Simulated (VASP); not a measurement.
SnAs, 2 atoms in the cell. Symmetry: Fm-3m, No. 225, cubic system. Conventional cell: a = 5.604 Å, b = 5.604 Å, c = 5.604 Å, α = 90.00°, β = 90.00°, γ = 90.00°. Within 3.7 Å of Sn (site symmetry m-3m) lie 6 As at 2.80 Å. As (site symmetry m-3m) has 6 Sn at 2.80 Å within 3.7 Å. 

| Property | Result |
| --- | --- |
| Program | VASP 6.6.1 |
| Task | elastic constants |
| Functional | LDA |
| Potentials or basis | VASP PAW LDA potentials, release 64 (Sn_d, As) |
| Cutoff | 500 eV |
| k mesh | 14 × 14 × 14 |
| Occupations | fermi-dirac, width 0.15 eV |
| Spin | no spin polarisation |
| Dipole correction | no |
| Ions in elastic constants | relaxed |
| Further INCAR settings | ALGO = Normal; EDIFF = 1e-08; IBRION = 6; POTIM = 0.015; NSW = 1; ISIF = 3 |

Potentials or basis: VASP PAW LDA potentials, release 64 (Sn_d, As).

Launch:

```bash
$ cat potpaw_LDA.64/Sn_d/POTCAR potpaw_LDA.64/As/POTCAR > POTCAR
$ mpirun -np 1 vasp_std > vasp.out
```

Hardware: 1 thread of Intel Xeon 8259CL (shared host).

Task: How long does it take, and how much memory?

Result: Wall time 85 min on 1 thread of Intel Xeon 8259CL, with other jobs on the host, peak memory 0.77 GiB. Counts: scf iterations 165, k points 104.
